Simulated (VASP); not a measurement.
# Sc3MoS2 (an interface model) in VASP: single point with PBEsol+D3(BJ)

Aim: the single point of Sc3MoS2 (an interface model) with PBEsol+D3(BJ).

Program: VASP 6.6.1. These are calculated values, not measurements. Logs are shortened: lines on timing, memory, paths and dates and some standing lists are left out, and cuts for length are marked.

### 1 The cell of the first run

The cell holds layers of an interface, 6 atoms: a = 3.217 Å, b = 3.217 Å, c = 25.028 Å, α = 90.00°, β = 90.00°, γ = 120.00°.

### 2 Single point, PBEsol+D3(BJ)

File INCAR:

```
PREC = Accurate
ENCUT = 400
EDIFF = 1E-6
ISMEAR = 1
SIGMA = 0.1
LREAL = False
LASPH = True
NELM = 120
ALGO = Normal
ISIF = 2
LWAVE = False
LCHARG = False
LDIPOL = True
IDIPOL = 3
DIPOL = 0.5 0.5 0.511
GGA = PS
IVDW = 12
NBANDS = 38
GGA_COMPAT = False
NELMDL = -8
```

File KPOINTS:

```
Automatic mesh
0
Gamma
  12 12 1
```

File POSCAR:

```
Sc3MoS2
1.0
    1.6085593344      2.7861064942      0.0000000000
   -3.2171186688      0.0000000000      0.0000000000
    0.0000000000      0.0000000000     25.0276862197
Sc S Mo
3 2 1
Direct
    0.3333333333      0.6666666667      0.2796902574
    0.6666666667      0.3333333333      0.3781172766
    0.3333333333      0.6666666667      0.4780101897
    0.3333333333      0.6666666667      0.5808847058
    0.3333333333      0.6666666667      0.7043726158
    1.0000000000      0.0000000000      0.6435143941
```

Potentials or basis: VASP PAW PBE potentials, release 64 (Sc_sv, S, Mo_sv).

On the command line:

```
cat potpaw_PBE.64/Sc_sv/POTCAR potpaw_PBE.64/S/POTCAR potpaw_PBE.64/Mo_sv/POTCAR > POTCAR
mpirun -np 1 vasp_std > vasp.out
```

OUTCAR:

```text
PREC = Accurate
   ENCUT = 400
   EDIFF = 1E-6
   ISMEAR = 1
   LREAL = False
   LASPH = True
   NELM = 120
   ISIF = 2
   GGA = PS
   IVDW = 12
   NELMDL = -8
 IVDW          = 12

 ion  position               nearest neighbor table
   1  0.333  0.667  0.280-   2 3.09   2 3.09   2 3.09
   2  0.667  0.333  0.378-   1 3.09   1 3.09   1 3.09   3 3.11   3 3.11   3 3.11
   3  0.333  0.667  0.478-   4 2.57   2 3.11   2 3.11   2 3.11
   4  0.333  0.667  0.581-   6 2.43   6 2.43   6 2.43   3 2.57
   5  0.333  0.667  0.704-   6 2.40   6 2.40   6 2.40
   6  0.000  0.000  0.644-   5 2.40   5 2.40   5 2.40   4 2.43   4 2.43   4 2.43

  LATTYP: Found a hexagonal cell.
 ALAT       =     3.2171186688
 C/A-ratio  =     7.7795346694

  Lattice vectors:

 A1 = (   1.6085593344,   2.7861064942,   0.0000000000)
 A2 = (  -3.2171186688,   0.0000000000,   0.0000000000)
 A3 = (   0.0000000000,   0.0000000000,  25.0276862197)

Analysis of symmetry for initial positions (statically):
=====================================================================
 Subroutine PRICEL returns:
 Original cell was already a primitive cell.

 Routine SETGRP: Setting up the symmetry group for a
 hexagonal supercell.

 Subroutine GETGRP returns: Found  6 space group operations
 (whereof  6 operations were pure point group operations)
 out of a pool of 24 trial point group operations.

The static configuration has the point symmetry C_3v.

Analysis of symmetry for dynamics (positions and initial velocities):
=====================================================================
 Subroutine PRICEL returns:
 Original cell was already a primitive cell.

 Routine SETGRP: Setting up the symmetry group for a
 hexagonal supercell.

 Subroutine GETGRP returns: Found  6 space group operations
 (whereof  6 operations were pure point group operations)
 out of a pool of 24 trial point group operations.

The dynamic configuration has the point symmetry C_3v.

 Subroutine INISYM returns: Found  6 space group operations
 (whereof  6 operations are pure point group operations),
 and found     1 'primitive' translations

----------------------------------------------------------------------------------------

                                     Primitive cell

  volume of cell :     224.3290

  direct lattice vectors                    reciprocal lattice vectors
     1.608559334  2.786106494  0.000000000     0.000000000  0.358923825  0.000000000
    -3.217118669  0.000000000  0.000000000    -0.310837151  0.179461913  0.000000000
     0.000000000  0.000000000 25.027686220     0.000000000  0.000000000  0.039955751

  length of vectors
     3.217118669  3.217118669 25.027686220     0.358923825  0.358923825  0.039955751

  position of ions in fractional coordinates (direct lattice)
     0.333333333  0.666666667  0.279690257
     0.666666667  0.333333333  0.378117277
     0.333333333  0.666666667  0.478010190
     0.333333333  0.666666667  0.580884706
     0.333333333  0.666666667  0.704372616
     0.000000000  0.000000000  0.643514394

  ion indices of the primitive-cell ions
   primitive index   ion index
                 1           1
                 2           2
                 3           3
                 4           4
                 5           5
                 6           6

----------------------------------------------------------------------------------------

 KPOINTS: Automatic mesh

Automatic generation of k-mesh.
 Grid dimensions read from file:
 generate k-points for:   12   12    1

 Generating k-lattice:

  Cartesian coordinates                     Fractional coordinates (reciprocal lattice)
     0.000000000  0.029910319  0.000000000     0.083333333  0.000000000  0.000000000
    -0.025903096  0.014955159  0.000000000     0.000000000  0.083333333  0.000000000
     0.000000000  0.000000000  0.039955751     0.000000000  0.000000000  1.000000000

  Length of vectors
     0.029910319  0.029910319  0.039955751

  Shift w.r.t. Gamma in fractional coordinates (k-lattice)
     0.000000000  0.000000000  0.000000000

 Subroutine IBZKPT returns following result:
 ===========================================

 Found     19 irreducible k-points:

 Following reciprocal coordinates:
            Coordinates               Weight
  0.000000  0.000000  0.000000      1.000000
  0.083333  0.000000  0.000000      6.000000
  0.166667  0.000000  0.000000      6.000000
  0.250000  0.000000  0.000000      6.000000
  0.333333  0.000000  0.000000      6.000000
  0.416667  0.000000  0.000000      6.000000
[... 11 lines left out ...]
  0.333333  0.250000  0.000000     12.000000
  0.333333  0.333333  0.000000      2.000000
   k-points           NKPTS =     19   k-points in BZ     NKDIM =     19   number of bands    NBANDS=     38
   number of dos      NEDOS =    301   number of ions     NIONS =      6
   total plane-waves  NPLWV =  96768
   dimension x,y,z NGX =    24 NGY =   24 NGZ =  168
   dimension x,y,z NGXF=    48 NGYF=   48 NGZF=  336
   ions per type =               3   2   1
   NGX,Y,Z   is equivalent  to a cutoff of  12.40, 12.40, 11.16 a.u.
   NGXF,Y,Z  is equivalent  to a cutoff of  24.80, 24.80, 22.32 a.u.
 SYSTEM =  unknown system
   PREC   = accura    normal or accurate (medium, high low for compatibility)
   ISTART =      0    job   : 0-new  1-cont  2-samecut
   ICHARG =      2    charge: 1-file 2-atom 10-const
   ISPIN  =      1    spin polarized calculation?
   LNONCOLLINEAR =      F non collinear calculations
   LSORBIT =      F    spin-orbit coupling
   LASPH  =      T    aspherical Exc in radial PAW
   ENCUT  =  400.0 eV  29.40 Ry    5.42 a.u.   5.25  5.25 40.81*2*pi/ulx,y,z
   NELM   =    120;   NELMIN=  2; NELMDL= -8     # of ELM steps
   EDIFF  = 0.1E-05   stopping-criterion for ELM
   LREAL  =      F    real-space projection
   EDIFFG = 0.1E-04   stopping-criterion for IOM
   NSW    =      0    number of steps for IOM
   IBRION =     -1    ionic relax: 0-MD 1-quasi-New 2-CG
   NFREE  =      0    steps in history (QN), initial steepest desc. (CG)
   ISIF   =      2    stress and relaxation
   ISYM   =      2    0-nonsym 1-usesym 2-fastsym
   POTIM  = 0.5000    time-step for ionic-motion
   TEBEG  =    0.0;   TEEND  =   0.0 temperature during run
   PSTRESS=    0.0 pullay stress
   NELECT =      59.0000    total number of electrons
   NUPDOWN=      -1.0000    fix difference up-down
   EMIN   =  10.00;   EMAX   =-10.00  energy-range for DOS
   EFERMI =   0.00;   METHOD = LEGACY
   ISMEAR =     1;   SIGMA  =   0.10  broadening in eV -4-tet -1-fermi 0-gaus
   EFERMI_NEDOS =   21; number of points for ismear=-14 and -15
   IALGO  =     38    algorithm
   IMIX   =      4    mixing-type and parameters
     AMIX     =   0.40;   BMIX     =  1.00
     AMIX_MAG =   1.60;   BMIX_MAG =  1.00
  volume/ion in A,a.u.               =      37.39       252.31
  Fermi-wavevector in a.u.,A,eV,Ry     =   1.048891  1.982116 14.968752  1.100172
  Thomas-Fermi vector in A             =   2.183831
   LORBIT       =      0    0 simple, 1 ext, 2 COOP (PROOUT), +10 PAW based schemes
   GGA     = PS    functional components
   LHFCALC =     F    Hartree Fock is set to
   AEXX    =    0.0000 exact exchange contribution
   IVDW    =    12    specifies the selected vdW correction
   LEPSILON=     F    determine dielectric tensor
   LRPA    =     F    only Hartree local field effects (RPA)
 non-spin polarized calculation
 Methfessel and Paxton  Order N= 1 SIGMA  =   0.10
  energy-cutoff  :      400.00
  volume of cell :      224.33
 maximum number of plane-waves:      4108
 NGX is ok and might be reduce to    24
   NGX = 11   NGY = 11   NGZ = 81

 dipolmoment           0.000000      0.000000     -0.011181 electrons x Angstroem

 number of electron      58.9999989 magnetization

 dipolmoment           0.000000      0.000000      0.059257 electrons x Angstroem

 Free energy of the ion-electron system (eV)
  ---------------------------------------------------
  ext. energy  EPLUGINS =         0.00000000
  ---------------------------------------------------
  free energy    TOTEN  =       -42.28208585 eV

  energy without entropy =      -42.28453647  energy(sigma->0) =      -42.28290273

 E-fermi :   1.4312     XC(G=0):  -6.3104

 val. band max:        1.4204386964   @ k =   0.1667   0.0833   0.0000
 cond. band min:       1.4625677650   @ k =   0.0000   0.0000   0.0000
 fundamental gap:      0.0421290685
 Fermi energy:         1.4312156780

 k-point     1 :       0.0000    0.0000    0.0000
  band No.  band energies     occupation
      1     -60.6649      2.00000
      2     -47.8989      2.00000
      3     -47.7428      2.00000
      4     -47.2891      2.00000
      5     -34.8313      2.00000
      6     -34.6680      2.00000
[... 30 lines left out ...]
     37       3.0560     -0.00000
     38       3.0561     -0.00000

 k-point     2 :       0.0833    0.0000    0.0000
  band No.  band energies     occupation
      1     -60.6627      2.00000
      2     -47.8956      2.00000
      3     -47.7395      2.00000
      4     -47.2861      2.00000
      5     -34.8267      2.00000
      6     -34.6918      2.00000
[... 30 lines left out ...]
     37       3.0224     -0.00000
     38       3.1574     -0.00000

 k-point     3 :       0.1667    0.0000    0.0000
  band No.  band energies     occupation
      1     -60.6566      2.00000
      2     -47.8865      2.00000
      3     -47.7304      2.00000
      4     -47.2776      2.00000
      5     -34.8142      2.00000
      6     -34.7559      2.00000
[... 30 lines left out ...]
     37       3.1984     -0.00000
[... 576 lines left out ...]
 k-point    18 :       0.3333    0.2500    0.0000
  band No.  band energies     occupation
      1     -60.6285      2.00000
      2     -47.8442      2.00000
      3     -47.6878      2.00000
      4     -47.2384      2.00000
      5     -34.9530      2.00000
      6     -34.8467      2.00000
[... 30 lines left out ...]
     37       3.0986     -0.00000
     38       3.6347      0.00000

 k-point    19 :       0.3333    0.3333    0.0000
  band No.  band energies     occupation
      1     -60.6274      2.00000
      2     -47.8425      2.00000
      3     -47.6861      2.00000
      4     -47.2369      2.00000
      5     -34.9283      2.00000
      6     -34.8857      2.00000
[... 30 lines left out ...]
     37       3.2435     -0.00000
     38       3.6872      0.00000

------------------------ aborting loop because EDIFF is reached ----------------------------------------

 vacuum level on the upper side and lower side of the slab       (xc-potential included)         0.371        -0.797

 Edisp (eV)   -1.98784

 E8    (eV) :    -1.3608

  FORCE on cell =-STRESS in cart. coord.  units (eV):
  Direction    XX          YY          ZZ          XY          YZ          ZX
  --------------------------------------------------------------------------------------
  -------------------------------------------------------------------------------------
  Total      -3.34520    -3.34520    -0.05596     0.00000     0.00000     0.00000
  in kB     -23.89171   -23.89171    -0.39964     0.00000     0.00000     0.00000
  external pressure =      -16.06 kB  Pullay stress =        0.00 kB

 VOLUME and BASIS-vectors are now :
 -----------------------------------------------------------------------------
  energy-cutoff  :      400.00
  volume of cell :      224.33
      direct lattice vectors                 reciprocal lattice vectors
     1.608559334  2.786106494  0.000000000     0.000000000  0.358923825  0.000000000
    -3.217118669  0.000000000  0.000000000    -0.310837151  0.179461913  0.000000000
     0.000000000  0.000000000 25.027686220     0.000000000  0.000000000  0.039955751

 POSITION                                       TOTAL-FORCE (eV/Angst)
 -----------------------------------------------------------------------------------
     -1.60856      0.92870      7.00000        -0.000000      0.000000     -0.005694
      0.00000      1.85740      9.46340         0.000000      0.000000     -0.002708
     -1.60856      0.92870     11.96349        -0.000000     -0.000000     -0.020587
     -1.60856      0.92870     14.53820        -0.000000     -0.000000      0.010531
     -1.60856      0.92870     17.62882         0.000000      0.000000      0.004004
      0.00000      0.00000     16.10568         0.000000     -0.000000      0.014454
 -----------------------------------------------------------------------------------
    total drift:                                0.000000     -0.000000      0.002586

  FREE ENERGIE OF THE ION-ELECTRON SYSTEM (eV)
  ---------------------------------------------------
  free  energy   TOTEN  =       -44.2699208609 eV

  energy  without entropy=      -44.2723714824  energy(sigma->0) =      -44.27073773

 vacuum level on the upper side and lower side of the slab         5.930         4.696
```

Wall time 6.4 min (1 thread of Intel Xeon 8481C, shared host); peak memory 0.35 GiB.

Results:

| Quantity | Value |
| --- | --- |
| Free energy | -44.2699 eV |
| Largest force | 0.021 eV/Å |
| Band gap on the k mesh | zero (an odd number of electrons rules out a gap without spin polarisation) |
| Dispersion energy per atom | -0.331 eV |

Forces on the atoms (eV/Å):
```
Sc   0.000  0.000 -0.006
Sc   0.000  0.000 -0.003
Sc   0.000  0.000 -0.021
S    0.000  0.000  0.011
S    0.000  0.000  0.004
Mo   0.000  0.000  0.014
```

Caveat: the PAW data sets were made with another functional, which shifts forces and pressure a little.

The gap in the log of VASP goes by the Fermi energy; the results here count the filled bands.